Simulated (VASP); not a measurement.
# MgS (Fm-3m) in VASP: notebook, part 2 of 2

VASP 6.6.1. The steps go on from the part before.

**3. G0W0 quasiparticle levels, PBE**

POSCAR

```
MgS
1.0
    0.0000000000      2.6015177400      2.6015177400
    2.6015177400      0.0000000000      2.6015177400
    2.6015177400      2.6015177400      0.0000000000
Mg S
1 1
Direct
    0.0000000000      0.0000000000      0.0000000000
    0.5000000000      0.5000000000      0.5000000000
```

INCAR.step1

```
PREC = Accurate ; ENCUT = 500
EDIFF = 1E-8 ; ISMEAR = 0
SIGMA = 0.01 ; LREAL = F
LASPH = T ; NELM = 100
ALGO = Normal ; LWAVE = T
LCHARG = F ; GGA = PE
```

INCAR.step2

```
PREC = Accurate ; ENCUT = 500
EDIFF = 1E-8 ; ISMEAR = 0
SIGMA = 0.01 ; LREAL = F
LASPH = T ; NELM = 1
ALGO = Exact ; LWAVE = T
LCHARG = F ; GGA = PE
NBANDS = 50 ; LOPTICS = T
ISTART = 1
```

INCAR.step3

```
PREC = Accurate ; ENCUT = 500
EDIFF = 1E-8 ; ISMEAR = 0
SIGMA = 0.01 ; LREAL = F
LASPH = T ; ALGO = EVGW0
LWAVE = F ; LCHARG = F
GGA = PE ; NELMGW = 1
NBANDS = 50 ; ENCUTGW = 150.0
NOMEGA = 96 ; PRECFOCK = Fast
ISTART = 1 ; NBANDSGW = 12
OMEGAMAX = 20
```

KPOINTS

```
Automatic mesh
0
Gamma
  6 6 6
```

Potentials or basis: VASP PAW PBE potentials, release 64 (Mg_GW, S_GW).

Launch:

```bash
> cat potpaw_PBE.64/Mg_GW/POTCAR potpaw_PBE.64/S_GW/POTCAR > POTCAR
> cp INCAR.step1 INCAR
> mpirun -np 1 vasp_std > vasp.out
> cp INCAR.step2 INCAR
> mpirun -np 1 vasp_std > vasp.out
> cp INCAR.step3 INCAR
> mpirun -np 1 vasp_std > vasp.out
```

OUTCAR:

```text
PREC = Accurate
   ENCUT = 500
   EDIFF = 1E-8
   ISMEAR = 0
   LREAL = F
   LASPH = T
   GGA = PE
   NELMGW = 1
   ENCUTGW = 150.0
   PRECFOCK = Fast
   ISTART = 1

 ion  position               nearest neighbor table
   1  0.000  0.000  0.000-
   2  0.500  0.500  0.500-

  LATTYP: Found a face centered cubic cell.
 ALAT       =     5.2030354800

  Lattice vectors:

 A1 = (   0.0000000000,   2.6015177400,   2.6015177400)
 A2 = (   2.6015177400,   0.0000000000,   2.6015177400)
 A3 = (   2.6015177400,   2.6015177400,   0.0000000000)

Analysis of symmetry for initial positions (statically):
=====================================================================
 Subroutine PRICEL returns:
 Original cell was already a primitive cell.

 Routine SETGRP: Setting up the symmetry group for a
 face centered cubic supercell.

 Subroutine GETGRP returns: Found 48 space group operations
 (whereof 48 operations were pure point group operations)
 out of a pool of 48 trial point group operations.

The static configuration has the point symmetry O_h .

Analysis of symmetry for dynamics (positions and initial velocities):
=====================================================================
 Subroutine PRICEL returns:
 Original cell was already a primitive cell.

 Routine SETGRP: Setting up the symmetry group for a
[... 109 lines left out ...]
   NUPDOWN=      -1.0000    fix difference up-down
   EMIN   =  10.00;   EMAX   =-10.00  energy-range for DOS
   EFERMI =   0.00;   METHOD = LEGACY
   ISMEAR =     0;   SIGMA  =   0.01  broadening in eV -4-tet -1-fermi 0-gaus
   EFERMI_NEDOS =   21; number of points for ismear=-14 and -15
   IALGO  =     38    algorithm
   IMIX   =      4    mixing-type and parameters
     AMIX     =   0.40;   BMIX     =  1.00
     AMIX_MAG =   1.60;   BMIX_MAG =  1.00
  volume/ion in A,a.u.               =      17.61       118.82
  Fermi-wavevector in a.u.,A,eV,Ry     =   0.998929  1.887702 13.576703  0.997860
  Thomas-Fermi vector in A             =   2.131185
   LORBIT       =      0    0 simple, 1 ext, 2 COOP (PROOUT), +10 PAW based schemes
   GGA     = PE    functional components
   LHFCALC =     T    Hartree Fock is set to
   PRECFOCK=fast      Normal, Fast or Accurate (Low or Medium for compatibility)
   ENCUT4O =  -1.0   cutoff for four orbital integrals eV
   NKREDX  =     1    reduce k-point grid by
   NKREDY  =     1    reduce k-point grid by
   NKREDZ  =     1    reduce k-point grid by
   AEXX    =    1.0000 exact exchange contribution
   HFSCREEN=    0.0000 screening length (either q_TF or 0.3 A-1)
   HFSCREENC=   0.0000 screening length for correlation (either q_TF or 0.3 A-1)
   ENCUTFOCK=  -1.0 apply spherical cutoff to Coloumb kernel
   IVDW    =     0    specifies the selected vdW correction
   LEPSILON=     F    determine dielectric tensor
   LRPA    =     F    only Hartree local field effects (RPA)
   LRPAFORCE           =     F    calculate RPA forces
   ENCUTGW             = 150.0    cutoff for response function in eV
   ENCUTGWSOFT         = 120.0    soft cutoff for Coulomb kernel in GW response function in eV
   ENCUTLF             =  -1.0    cutoff for local field effects
   NELMGW              =     1    number of iterations in solving QP/BSE equation
   NELMHF              =     1    number of iterations in the inner HF iteration
   NKREDLFX            =     1    NKREDLFY  =   1   NKREDLFZ  =   1
 non-spin polarized calculation
 Gauss-broadening in eV      SIGMA  =   0.01
  energy-cutoff  :      500.00
  volume of cell :       35.21
 maximum number of plane-waves:       911
  NGX = 16; NGY = 16; NGZ = 16
   NGX = 13   NGY = 13   NGZ = 13
 maximum number of plane-waves:       156

 QP shifts <psi_nk| G(iteration)W_0 |psi_nk>: iteration 1
 for sc-GW calculations column KS-energies equals QP-energies in previous step
 and V_xc(KS)=  KS-energies - (<T + V_ion + V_H > + <T+V_H+V_ion>^1  + <V_x>^1)

 k-point   1 :       0.0000    0.0000    0.0000
  band No.  KS-energies  QP-energies   sigma(KS)   V_xc(KS)     V^pw_x(r,r')   Z            occupation Imag(sigma)

      1      -8.9282      -9.5463     -13.4877     -12.5972     -20.8565       0.6941       2.0000       1.4358
      2       3.7431       3.0757     -14.1622     -13.2978     -16.1595       0.7722       2.0000       0.0405
      3       3.7431       3.0757     -14.1622     -13.2978     -16.1595       0.7722       2.0000       0.0405
      4       3.7431       3.0757     -14.1622     -13.2978     -16.1595       0.7722       2.0000       0.0405
      5       7.4507       8.1726      -9.1095     -10.0111      -5.5077       0.8008       0.0000      -0.0494
      6      11.6609      12.4515      -8.3623      -9.3628      -4.2766       0.7902       0.0000      -0.0687
      7      11.6609      12.4515      -8.3623      -9.3628      -4.2766       0.7902       0.0000      -0.0687
      8      11.6609      12.4515      -8.3623      -9.3628      -4.2766       0.7902       0.0000      -0.0687
      9      14.0089      15.0133      -9.1600     -10.4743      -4.5972       0.7643       0.0000      -0.1248
     10      14.0089      15.0133      -9.1600     -10.4743      -4.5972       0.7643       0.0000      -0.1248
     11      16.2930      16.4157      -7.1128      -7.2772      -1.8375       0.7468       0.0000      -0.2592
     12      16.9243      17.5315      -7.6446      -8.4562      -2.0560       0.7482       0.0000      -0.3865
[... 228 lines left out ...]
      1      -7.2169      -7.6366     -14.3834     -13.7829     -21.4171       0.6990       2.0000       1.0604
      2      -0.0083      -0.9645     -12.3622     -11.0560     -15.3883       0.7321       2.0000       0.0900
      3       1.1637       0.2701     -12.7548     -11.5643     -15.3665       0.7507       2.0000       0.0655
      4       1.5297       0.7197     -12.6809     -11.6095     -15.0965       0.7560       2.0000       0.0586
      5       8.1418       8.9582      -8.8214      -9.8473      -5.3187       0.7958       0.0000      -0.0523
      6       9.9502      10.6187      -8.6048      -9.4449      -4.7661       0.7957       0.0000      -0.0596
      7      12.8616      13.7279      -8.7207      -9.8600      -4.0747       0.7604       0.0000      -0.1167
      8      13.5119      14.3223      -9.5903     -10.6640      -4.8781       0.7548       0.0000      -0.1184
      9      17.5151      18.2143      -8.9354      -9.8830      -3.1643       0.7380       0.0000      -0.4399
     10      18.7096      19.4511      -9.0770     -10.0683      -3.2525       0.7480       0.0000      -0.5205
     11      19.0882      19.9753      -9.4849     -10.6662      -3.7272       0.7509       0.0000      -0.5483
     12      19.3963      20.5315     -10.4651     -11.9875      -4.7139       0.7457       0.0000      -0.4768
```

OUTCAR.step2:

```text
PREC = Accurate
   ENCUT = 500
   EDIFF = 1E-8
   ISMEAR = 0
   LREAL = F
[... 848 lines left out ...]
     0.00000     6.07159     6.07159     6.07159    -0.00000     0.00000    -0.00000
     0.90204     6.17842     6.17842     6.17842    -0.00000     0.00000    -0.00000
     1.80409     6.54027     6.54027     6.54027    -0.00000     0.00000    -0.00000
     2.70613     7.32746     7.32746     7.32746    -0.00000     0.00000    -0.00000
     3.60817     9.53758     9.53758     9.53758    -0.00000     0.00000    -0.00000
     4.51022    11.33523    11.33523    11.33523    -0.00000     0.00000    -0.00000
[... 92 lines left out ...]
    88.40021     0.96259     0.96259     0.96259     0.00000    -0.00000     0.00000
    89.30226     0.96338     0.96338     0.96338     0.00000    -0.00000     0.00000
```

It took 4.6 min on 1 thread of Intel Xeon Platinum 8259CL at 2.50GHz (Skylake/Cascade Lake), shared host; peak memory 0.44 GiB.

What came out:

* Quasiparticle gap: 4.18 eV
* Least direct quasiparticle gap: 5.10 eV
* Band gap of the starting levels on the mesh: 2.77 eV
* Least direct gap of the starting levels on the mesh: 3.71 eV

Caveat: bands, screening cutoff and mesh are small and nothing is extrapolated, so the quasiparticle values aren't converged.
